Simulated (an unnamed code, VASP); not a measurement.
# Two plane-wave programs on Li2O

File INCAR:

```
SYSTEM = Li2O
PREC = Accurate ; ENCUT = 750
EDIFF = 1E-6 ; ISMEAR = 0
SIGMA = 0.05 ; LREAL = .False.
LASPH = .True. ; NELM = 120
ALGO = Normal ; ISIF = 2
LWAVE = .False. ; LCHARG = .False.
GGA = PE ; NBANDS = 13
GGA_COMPAT = .False.
```

Contents of KPOINTS:

```
Automatic mesh
0
Gamma
  8 8 8
  0 0 0
```

Contents of POSCAR:

```
Li2O
1.0
    0.0000000000      2.3707342425      2.3707342425
    2.3707342425      0.0000000000      2.3707342425
    2.3707342425      2.3707342425      0.0000000000
Li O
2 1
Direct
    0.2500000000      0.2500000000      0.2500000000
    0.7500000000      0.7500000000      0.7500000000
    0.0000000000      0.0000000000      0.0000000000
```

Input for the unnamed code:

```yaml
crystal:
  lattice:
    - [0.0, 2.3707342425, 2.3707342425]
    - [2.3707342425, 0.0, 2.3707342425]
    - [2.3707342425, 2.3707342425, 0.0]
  atoms:
    - { symbol: Li, position: [0.25, 0.25, 0.25] }
    - { symbol: Li, position: [0.75, 0.75, 0.75] }
    - { symbol: O, position: [0.0, 0.0, 0.0] }
basis:
  ecutwfc: 520.0
kpoints:
  mp_grid: { grid: [8, 8, 8] }
hamiltonian:
  xc: pbe
scf:
  occupations: { method: gaussian, width: 0.05 }
output:
  forces: true
  stress: true
  eigenvalues: true
```

Change from the starting cell: mode 4 frozen in at +0.000 Å, equal normal strain along x, y and z +0.0250.

Alike in both runs: task single point; functional PBE; k mesh 8 × 8 × 8; occupations gaussian, width 0.05 eV; no spin polarisation.

|  | VASP | unnamed code |
| --- | --- | --- |
| version | VASP 6.6.1 | unnamed code |
| potentials or method | VASP PAW PBE potentials, release 64 (Li_sv, O), cutoff 750 eV | scalar-relativistic, plane waves, PAW |
| valence electrons in the cell | 12 | 12 |

```tsv
	VASP	unnamed code	unnamed code less VASP
gap on the k mesh at the Fermi level (eV)	4.71	4.71	-0.002
least direct gap on the mesh (eV)	4.71	4.71	-0.002
pressure (GPa)	-5.5	-5.1	+0.37
```

Cost of the runs:

- unnamed code: 0.74 s of wall time on 1 thread of an Arm Neoverse V2, started by `dft run input.yaml --threads 1 --pin off --max-ram 2048MiB --backend cpu --events-out ev --progress --plain --runs-dir out`.

Each run was timed once on a shared host, so it is rough. A run may also have computed things that aren't shown. The unnamed code was a development build.
